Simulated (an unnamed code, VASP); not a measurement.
**BC5 in VASP and in the unnamed code**

```xyz
6
Lattice="2.6110 0.0000 0.0000 -1.3055 2.2612 0.0000 0.0000 0.0000 10.2687" Properties=species:S:1:pos:R:3 pbc="T T T"
B     0.0000    0.0000    0.0000
C     1.3055    0.7537    9.5767
C     0.0000    0.0000    5.9400
C     1.3055    0.7537    5.1344
C     0.0000    0.0000    4.3287
C     1.3055    0.7537    0.6920
```

Change from the starting cell: species swapped into the Ca5Mg type (P-6m2, No. 187).

Alike in both runs: task relaxation of cell and atoms; functional PBE; k mesh 18 × 18 × 4; occupations gaussian, width 0.1 eV; no spin polarisation.

```csv
,VASP,unnamed code
version,VASP 6.6.1,unnamed code
potentials or method,"VASP PAW PBE potentials, release 64 (B, C)","scalar-relativistic, plane waves, PAW"
plane-wave cutoff (eV),600,420
valence electrons in the cell,23,23
```

|  | VASP | unnamed code | unnamed code less VASP |
| --- | --- | --- | --- |
| gap on the k mesh at the Fermi level, each at its own relaxed structure (eV) | none | none | - |
| relaxed volume (Å³/atom) | 9.54 | 10.10 | +0.567 |
| relaxed length of the cell vector where the two differ most in proportion (Å) | 9.694 | 10.269 | +0.5744 |

A gap of «none» marks a metal or a gap that the smearing closes. One of these differences is far larger than is usual between the two programs; its cause wasn't traced.

How long it took:

- unnamed code: 12 s of wall time on 1 thread of an AMD EPYC 9R45 (Zen 5), started by `dft run input.yaml --threads 1 --pin off --max-ram 2560MiB --backend cpu --events-out ev --progress --plain --runs-dir out`.

Each time is that of a single run on a host shared with other jobs, which can slow it. The unnamed code's time covers its whole relaxation, of 2 steps. The unnamed code was a development build.
